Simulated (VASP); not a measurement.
# GaSn (Fm-3m) in VASP: a series of runs

GaSn is run at these levels: PBE; tasks: single point.

Program: VASP 6.6.1. These are calculated values, not measurements. Logs are shortened: lines on timing, memory, paths and dates and some standing lists are left out, and cuts for length are marked.

**1. The cell of the first run**

The structure is cubic, space group Fm-3m (No. 225). The conventional cell has a = 5.459 Å, b = 5.459 Å, c = 5.459 Å, α = 90.00°, β = 90.00°, γ = 90.00°. Within 3.6 Å of Ga (site symmetry m-3m) lie 6 Sn at 2.73 Å. Sn (site symmetry m-3m) has 6 Ga at 2.73 Å within 3.6 Å.

**2. Single point, PBE, non-collinear spin, zero start, spin-orbit coupling**

INCAR

```
PREC     = Accurate       # precision mode
ENCUT    = 500            # plane-wave cutoff, eV
EDIFF    = 1E-6           # SCF threshold, eV
ISMEAR   = 0              # smearing method
SIGMA    = 0.1            # smearing width, eV
LREAL    = False          # projectors in reciprocal space
LASPH    = True           # aspherical terms in the spheres
NELM     = 200            # most SCF steps
ALGO     = Normal         # electronic algorithm
ISIF     = 2              # what is computed and relaxed
LWAVE    = False          # write WAVECAR
LCHARG   = True           # write CHGCAR
MAGMOM   = 0 0 0 0 0 0    # initial moments
LORBIT   = 11             # projections on sites
LSORBIT  = True           # spin-orbit coupling
GGA_COMPAT= False        
LORBMOM  = True         
GGA      = PE             # functional
LVHAR    = True         
NBANDS   = 39             # bands
```

KPOINTS

```
Automatic mesh
0
Gamma
  7 7 7
```

POSCAR

```
GaSn
1.0
    0.0000000000      2.7293289900      2.7293289900
    2.7293289900      0.0000000000      2.7293289900
    2.7293289900      2.7293289900      0.0000000000
Ga Sn
1 1
Direct
    0.5000000000      0.5000000000      0.5000000000
    0.0000000000      0.0000000000      0.0000000000
```

Potentials or basis: VASP PAW PBE potentials, release 64 (Ga_d, Sn_d).

Command:

```sh
cat potpaw_PBE.64/Ga_d/POTCAR potpaw_PBE.64/Sn_d/POTCAR > POTCAR
mpirun -np 1 vasp_ncl > vasp.out
```

OUTCAR:

```text
PREC = Accurate
   ENCUT = 500
   EDIFF = 1E-6
   ISMEAR = 0
   LREAL = False
   LASPH = True
   NELM = 200
   ISIF = 2
   LORBIT = 11
   LSORBIT = True
   GGA = PE

 ion  position               nearest neighbor table
   1  0.500  0.500  0.500-   2 2.73   2 2.73   2 2.73   2 2.73   2 2.73   2 2.73
   2  0.000  0.000  0.000-   1 2.73   1 2.73   1 2.73   1 2.73   1 2.73   1 2.73

  LATTYP: Found a face centered cubic cell.
 ALAT       =     5.4586579800

  Lattice vectors:

 A1 = (   0.0000000000,   2.7293289900,   2.7293289900)
 A2 = (   2.7293289900,   0.0000000000,   2.7293289900)
 A3 = (   2.7293289900,   2.7293289900,   0.0000000000)

Analysis of symmetry for initial positions (statically):
=====================================================================
 Subroutine PRICEL returns:
 Original cell was already a primitive cell.

 Routine SETGRP: Setting up the symmetry group for a
 face centered cubic supercell.

 Subroutine GETGRP returns: Found 48 space group operations
 (whereof 48 operations were pure point group operations)
 out of a pool of 48 trial point group operations.

The static configuration has the point symmetry O_h .

Analysis of symmetry for dynamics (positions and initial velocities):
=====================================================================
 Subroutine PRICEL returns:
 Original cell was already a primitive cell.

 Routine SETGRP: Setting up the symmetry group for a
 face centered cubic supercell.

 Subroutine GETGRP returns: Found 48 space group operations
 (whereof 48 operations were pure point group operations)
 out of a pool of 48 trial point group operations.

The dynamic configuration has the point symmetry O_h .

Analysis of structural, dynamic, and magnetic symmetry:
=====================================================================
 Subroutine PRICEL returns:
 Original cell was already a primitive cell.

 Routine SETGRP: Setting up the symmetry group for a
 face centered cubic supercell.

 Subroutine GETGRP returns: Found 48 space group operations
 (whereof 48 operations were pure point group operations)
 out of a pool of 48 trial point group operations.

The overall configuration has the point symmetry O_h .

 Subroutine INISYM returns: Found 48 space group operations
 (whereof 48 operations are pure point group operations),
 and found     1 'primitive' translations

----------------------------------------------------------------------------------------

                                     Primitive cell

  volume of cell :      40.6628

  direct lattice vectors                    reciprocal lattice vectors
     0.000000000  2.729328990  2.729328990    -0.183195211  0.183195211  0.183195211
     2.729328990  0.000000000  2.729328990     0.183195211 -0.183195211  0.183195211
     2.729328990  2.729328990  0.000000000     0.183195211  0.183195211 -0.183195211

  length of vectors
     3.859854074  3.859854074  3.859854074     0.317303413  0.317303413  0.317303413

  position of ions in fractional coordinates (direct lattice)
     0.500000000  0.500000000  0.500000000
     0.000000000  0.000000000  0.000000000

  ion indices of the primitive-cell ions
   primitive index   ion index
                 1           1
                 2           2

----------------------------------------------------------------------------------------

 KPOINTS: Automatic mesh

Automatic generation of k-mesh.
 Grid dimensions read from file:
 generate k-points for:    7    7    7

 Generating k-lattice:

  Cartesian coordinates                     Fractional coordinates (reciprocal lattice)
    -0.026170744  0.026170744  0.026170744     0.142857143  0.000000000  0.000000000
     0.026170744 -0.026170744  0.026170744     0.000000000  0.142857143  0.000000000
     0.026170744  0.026170744 -0.026170744     0.000000000  0.000000000  0.142857143
[... 88 lines left out ...]

 number of electron      27.0000025 magnetization       0.0000000      0.0000000      0.0000000

 number of electron      27.0000025 magnetization      -0.0000000     -0.0000000     -0.0000000

 Free energy of the ion-electron system (eV)
  ---------------------------------------------------
  ext. energy  EPLUGINS =         0.00000000
  ---------------------------------------------------
  free energy    TOTEN  =        -6.32827316 eV

  energy without entropy =       -6.31781906  energy(sigma->0) =       -6.32304611

 E-fermi :   8.2175     XC(G=0): -11.1560

 val. band max:        8.2114513171   @ k =   0.2857   0.1429   0.0000
 cond. band min:       8.2696949116   @ k =   0.4286   0.1429   0.0000
 fundamental gap:      0.0582435944
 Fermi energy:         8.2175230861

 k-point     1 :       0.0000    0.0000    0.0000
  band No.  band energies     occupation
      1     -13.8107      1.00000
      2     -13.8107      1.00000
      3     -13.8107      1.00000
      4     -13.8107      1.00000
      5     -12.7938      1.00000
      6     -12.7938      1.00000
[... 829 lines left out ...]
     38      19.7302      0.00000
     39      21.3600      0.00000

------------------------ aborting loop because EDIFF is reached ----------------------------------------

  FORCE on cell =-STRESS in cart. coord.  units (eV):
  Direction    XX          YY          ZZ          XY          YZ          ZX
  --------------------------------------------------------------------------------------
  -------------------------------------------------------------------------------------
  Total        3.6132766      3.6132766      3.6132766      0.0000000     -0.0000000     -0.0000000
  in kB      142.3685743    142.3685743    142.3685743      0.0000000     -0.0000000     -0.0000000
  external PRESSURE =     142.3685743 kB  Pullay stress =       0.0000000 kB

 VOLUME and BASIS-vectors are now :
 -----------------------------------------------------------------------------
  energy-cutoff  :      500.00
  volume of cell :       40.66
      direct lattice vectors                 reciprocal lattice vectors
     0.000000000  2.729328990  2.729328990    -0.183195211  0.183195211  0.183195211
     2.729328990  0.000000000  2.729328990     0.183195211 -0.183195211  0.183195211
     2.729328990  2.729328990  0.000000000     0.183195211  0.183195211 -0.183195211

 POSITION                                       TOTAL-FORCE (eV/Angst)
 -----------------------------------------------------------------------------------
      2.72933      2.72933      2.72933        -0.000000     -0.000000     -0.000000
      0.00000      0.00000      0.00000         0.000000      0.000000      0.000000
 -----------------------------------------------------------------------------------
    total drift:                                0.000000      0.000000      0.000000

  FREE ENERGIE OF THE ION-ELECTRON SYSTEM (eV)
  ---------------------------------------------------
  free  energy   TOTEN  =        -6.3282731567 eV

  energy  without entropy=       -6.3178190555  energy(sigma->0) =       -6.32304611

 orbital moment (x)

 # of ion     p       d       tot
 ----------------------------------------
  1        -0.000   0.000   0.000
  2        -0.000   0.000  -0.000
 ----------------------------------------
           -0.000   0.000  -0.000

 orbital moment (y)

 # of ion     p       d       tot
 ----------------------------------------
  1         0.000  -0.000  -0.000
  2        -0.000  -0.000  -0.000
 ----------------------------------------
           -0.000  -0.000  -0.000

 orbital moment (z)

 # of ion     p       d       tot
 ----------------------------------------
  1         0.000   0.000   0.000
  2         0.000   0.000   0.000
 ----------------------------------------
            0.000   0.000   0.000

 Spin-Orbit-Coupling matrix elements

 Ion:    1  E_soc:     -0.0126805
 l=   1
     0.0000000    -0.0013045    -0.0013045
    -0.0013045     0.0000000    -0.0013045
    -0.0013045    -0.0013045     0.0000000
 l=   2
     0.0000000    -0.0001724     0.0000000    -0.0001724    -0.0006365
    -0.0001724     0.0000000    -0.0004774    -0.0001724    -0.0001591
     0.0000000    -0.0004774     0.0000000    -0.0004774     0.0000000
    -0.0001724    -0.0001724    -0.0004774     0.0000000    -0.0001591
    -0.0006365    -0.0001591     0.0000000    -0.0001591     0.0000000
 l=   3
     0.0000000     0.0000000     0.0000000     0.0000000     0.0000000     0.0000000     0.0000000
     0.0000000     0.0000000     0.0000000     0.0000000     0.0000000     0.0000000     0.0000000
     0.0000000     0.0000000     0.0000000     0.0000000     0.0000000     0.0000000     0.0000000
     0.0000000     0.0000000     0.0000000     0.0000000     0.0000000     0.0000000     0.0000000
     0.0000000     0.0000000     0.0000000     0.0000000     0.0000000     0.0000000     0.0000000
     0.0000000     0.0000000     0.0000000     0.0000000     0.0000000     0.0000000     0.0000000
     0.0000000     0.0000000     0.0000000     0.0000000     0.0000000     0.0000000     0.0000000

 Ion:    2  E_soc:     -0.1134030
 l=   1
     0.0000000    -0.0126364    -0.0126364
    -0.0126364     0.0000000    -0.0126364
    -0.0126364    -0.0126364     0.0000000
 l=   2
     0.0000000    -0.0012524     0.0000000    -0.0012524    -0.0050117
    -0.0012524     0.0000000    -0.0037587    -0.0012524    -0.0012529
     0.0000000    -0.0037587     0.0000000    -0.0037587     0.0000000
    -0.0012524    -0.0012524    -0.0037587     0.0000000    -0.0012529
    -0.0050117    -0.0012529     0.0000000    -0.0012529     0.0000000
 l=   3
     0.0000000     0.0000000     0.0000000     0.0000000     0.0000000     0.0000000     0.0000000
     0.0000000     0.0000000     0.0000000     0.0000000     0.0000000     0.0000000     0.0000000
     0.0000000     0.0000000     0.0000000     0.0000000     0.0000000     0.0000000     0.0000000
     0.0000000     0.0000000     0.0000000     0.0000000     0.0000000     0.0000000     0.0000000
     0.0000000     0.0000000     0.0000000     0.0000000     0.0000000     0.0000000     0.0000000
     0.0000000     0.0000000     0.0000000     0.0000000     0.0000000     0.0000000     0.0000000
     0.0000000     0.0000000     0.0000000     0.0000000     0.0000000     0.0000000     0.0000000

 total charge

# of ion       s       p       d       tot
------------------------------------------
    1        0.997   0.758   9.964  11.719
    2        1.218   1.161  10.008  12.388
--------------------------------------------------
tot          2.216   1.919  19.972  24.107

 magnetization (x)

# of ion       s       p       d       tot
------------------------------------------
    1        0.000   0.000  -0.000   0.000
    2       -0.000   0.000   0.000  -0.000
--------------------------------------------------
tot         -0.000   0.000  -0.000  -0.000

 magnetization (y)

# of ion       s       p       d       tot
------------------------------------------
    1       -0.000   0.000  -0.000  -0.000
    2        0.000   0.000   0.000   0.000
--------------------------------------------------
tot          0.000   0.000  -0.000   0.000

 magnetization (z)

# of ion       s       p       d       tot
------------------------------------------
    1       -0.000   0.000  -0.000  -0.000
    2       -0.000  -0.000  -0.000  -0.000
--------------------------------------------------
tot         -0.000  -0.000  -0.000  -0.000
```

Wall time 84 s (1 thread of Intel Xeon (Emerald Rapids), shared host); peak memory 0.26 GiB.

Results:

```
Free energy                                           : -6.3283 eV
Pressure                                              : 14.2 GPa
Net moment                                            : 0.00 μB per cell
Valence electrons inside the program's atomic spheres : Ga 11.72; Sn 12.39
```

Moments on the atoms (μB; x, y, z):
```
Ga  0.00 0.00 0.00
Sn  0.00 0.00 0.00
```

Caveat: the cell stands under pressure.

(Part 1 of 2 ends here.)
